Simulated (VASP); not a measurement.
A run of VASP 6.6.1 is set up as follows.

File INCAR:

```
SYSTEM = Al16N16F
ALGO     = Normal         ! electronic algorithm
EDIFF    = 1E-6           ! SCF threshold, eV
ENCUT    = 520            ! plane-wave cutoff, eV
GGA      = PE             ! functional
ISIF     = 2              ! what is computed and relaxed
ISMEAR   = -1             ! smearing method
LASPH    = .TRUE.         ! aspherical terms in the spheres
LCHARG   = .FALSE.        ! write CHGCAR
LREAL    = Auto         
LWAVE    = .FALSE.        ! write WAVECAR
NBANDS   = 90             ! bands
NELECT   = 136.0        
NELM     = 100            ! most SCF steps
PREC     = Accurate       ! precision mode
SIGMA    = 0.01           ! smearing width, eV
```

Contents of KPOINTS:

```
Automatic mesh
0
Gamma
  2 2 2
  0.5 0.5 0.5
```

File POSCAR:

```
Al16N16F
1.0
    6.2595139128      0.0000000578      0.0000000000
   -3.1297570064      5.4208980350      0.0000000000
    0.0000000000      0.0000000000     10.0348065929
Al N F
16 16 1
Direct
    0.3249719069      0.1640013056      0.2520988339
    0.1654272928      0.3324418674      0.5011705101
    0.3328610873      0.1670728204      0.7514131526
    0.1671832572      0.3381971272      0.9981937836
    0.3323605281      0.6674699366      0.2466884934
    0.1653725005      0.8343795422      0.5014886187
    0.3328139228      0.6670447783      0.7481148544
    0.1670077176      0.8330189648      0.9985097988
    0.8365997012      0.1632106213      0.2515093698
    0.6660783318      0.3336733428      0.5089548187
    0.8327156349      0.1669800117      0.7514526163
    0.6654493148      0.3344450680      1.0035777793
    0.8356909225      0.6748102131      0.2520971757
    0.6672885807      0.8342962326      0.5011235613
    0.8328036257      0.6669204803      0.7513908481
    0.6618810566      0.8327577097      0.9981934239
    0.3444634677      0.1749113517      0.4500668461
    0.1749146580      0.3481650448      0.1819715096
    0.3310716515      0.1691408101      0.9398598003
    0.1669009739      0.3320979574      0.6913589197
    0.3313208009      0.6683211715      0.4405440917
    0.1730167034      0.8263293979      0.1830331596
    0.3308524592      0.6692089758      0.9337241597
    0.1672041164      0.8326808996      0.6916406441
    0.8259805023      0.1739111336      0.4487135683
    0.6671711422      0.3325947239      0.1926407985
    0.8307677165      0.1690338112      0.9395254406
    0.6672806012      0.3324316698      0.6973909516
    0.8246893290      0.6552514665      0.4500206433
    0.6516116043      0.8250750326      0.1819805403
    0.8308936712      0.6687831155      0.9398068509
    0.6677106179      0.8327045466      0.6912936703
   -0.0009383391      0.0007514044      0.3159535809
```

Potentials or basis: VASP PAW PBE potentials, release 64 (Al, N, F).

Command:

```sh
$ cat potpaw_PBE.64/Al/POTCAR potpaw_PBE.64/N/POTCAR potpaw_PBE.64/F/POTCAR > POTCAR
$ mpirun -np 1 vasp_std > vasp.out
```

(1) Predict the largest force.

Answers

(1) 0.276 eV/Å.

Caveat: the k points lie up to 0.58 Å⁻¹ apart; the cell carries a net charge on a neutralising background, which shifts energy and pressure.

Time and hardware: the PBE single point behind this (33 atoms in its input) took 6.7 min (wall time) on one MPI rank of Intel Xeon 6975P-C (Granite Rapids). The host was shared with other jobs, which can slow a run.
